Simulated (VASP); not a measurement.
Runs of VASP 6.6.1 on IrOs. The structure is that of space group P-6m2 (No. 187), or close to it. The cells are those of the table. 

```csv
cell,gap on the mesh (eV),pressure (GPa)
"a = 2.780, b = 2.780, c = 4.418 Å, angles 90.0, 90.0, 120.0°, 2 atoms",none,-19.7
"a = 2.707, b = 2.707, c = 4.302 Å, angles 90.0, 90.0, 120.0°, 2 atoms",none,11.4
"a = 2.744, b = 2.744, c = 4.361 Å, angles 90.0, 90.0, 120.0°, 2 atoms",none,-6.1
"a = 2.688, b = 2.688, c = 4.272 Å, angles 90.0, 90.0, 120.0°, 2 atoms",none,(b)
"a = 2.725, b = 2.725, c = 4.332 Å, angles 90.0, 90.0, 120.0°, 2 atoms",none,(a)
```

Alike in all rows: task single point; level PBEsol; potentials or basis VASP PAW PBE potentials, release 64 (Os, Ir); no spin polarisation; k mesh 12 × 12 × 7; cutoff (eV) 600; smearing gaussian 0.05 eV.

Fill in the values left out.

(a) 2.1; (b) 21.9.

Caveats: the PAW data sets were made with another functional, which shifts forces and pressure a little; spin-orbit coupling is left out, which moves the levels of the heavy elements; the cell stands under tension (at least some runs); the stress differs along the axes, from 10 to 15 GPa (at least some runs); the stress differs along the axes, from 20 to 26 GPa (at least some runs).

A k mesh can miss the band edges, and the runs leave out spin-orbit coupling on Ir, Os.

A gap of «none» marks levels without a gap at the run's occupations.

Time and hardware: 5 timed runs behind this (PBEsol single point; inputs of 2 atoms) took 15 to 53 s of wall time each (median 39 s), on one MPI rank of various Intel Xeon processors. Launch command: `mpirun -np 1 vasp_std > vasp.out`. The hosts were shared, so the times are rough.
